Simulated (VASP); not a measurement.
Input of a VASP 6.6.1 run:

Contents of INCAR:

```
SYSTEM = Co
PREC = Accurate
ENCUT = 520
EDIFF = 1E-6
ISMEAR = 0
SIGMA = 0.005
LREAL = .FALSE.
LASPH = .TRUE.
NELM = 150
ALGO = Normal
ISIF = 2
LWAVE = .FALSE.
LCHARG = .TRUE.
ISPIN = 2
MAGMOM = 3
LORBIT = 11
LMAXMIX = 4
GGA = PS
LELF = .TRUE.
LVHAR = .TRUE.
ISYM = 0
NBANDS = 14
```

File KPOINTS:

```
regular mesh
0
G
  1 1 1
  0 0 0
```

File POSCAR:

```
Co
1.0
   15.0000000000      0.0000000000      0.0000000000
    0.0000000000     15.5000000000      0.0000000000
    0.0000000000      0.0000000000     16.0000000000
Co
1
Direct
    0.5000000000      0.5000000000      0.5000000000
```

Potentials or basis: VASP PAW PBE potentials, release 64 (Co).

Command:

```sh
$ cat potpaw_PBE.64/Co/POTCAR > POTCAR
$ mpirun -np 1 vasp_gam > vasp.out
```

(1) What does it give for the site moments?

(2) What does it give for the gap between the frontier levels?

(3) Predict the net moment.

Results:

(1) Co +2.42 μB.

(2) 0.28 eV.

(3) 3.00 μB per cell.

Time and hardware: the PBEsol single point behind this took 20 min of wall time on one MPI rank of AMD EPYC 7R43 (Zen 3). The host was shared, so the time is rough.
